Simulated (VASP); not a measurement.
Input of a VASP 6.6.1 run:

The input INCAR:

```
SYSTEM = YC2
  PREC = Accurate
  ENCUT = 520
  EDIFF = 1E-6
  ISMEAR = -1
  SIGMA = 0.1
  LREAL = .FALSE.
  LASPH = .TRUE.
  NELM = 120
  ALGO = Normal
  ISIF = 2
  LWAVE = .FALSE.
  LCHARG = .FALSE.
  GGA = PE
  NBANDS = 28
  GGA_COMPAT = .FALSE.
```

File KPOINTS:

```
Automatic mesh
0
G
  3 4 3
  0 0 0
```

The input POSCAR:

```
YC2
1.0
    4.5272470000      1.2258420000     -0.8582250000
    0.0692060000      4.1437950000     -0.1285270000
   -0.2738910000      0.0350180000      4.8139470000
Y C
2 4
Direct
    0.6530605284      0.4910582120      0.4309615604
    0.1965522452      0.8487813044      0.8728447499
    0.7028629870     -0.1059781176      0.0148673298
    0.1001869907      0.4838234032      0.2659369433
    0.6268132374      0.0332085027      0.7176817651
    0.2941633779      0.0974002751      0.3876978559
```

Potentials or basis: VASP PAW PBE potentials, release 64 (Y_sv, C).

The run is started by

```console
$ cat potpaw_PBE.64/Y_sv/POTCAR potpaw_PBE.64/C/POTCAR > POTCAR
$ mpirun -np 1 vasp_std > vasp.out
```

(1) What does it give for the band gap on the k mesh?

(2) What does it give for the largest force?

(3) Predict the pressure.

Results:

(1) zero (bands 19 and 20 overlap by 0.37 eV).

(2) 5.272 eV/Å.

(3) -11.7 GPa.

Caveat: the k points lie up to 0.47 Å⁻¹ apart.

Run time: the PBE single point behind this (6 atoms in its input) took 32 s on one MPI rank of Intel Xeon (Emerald Rapids). The host was shared with other jobs, which can slow a run.
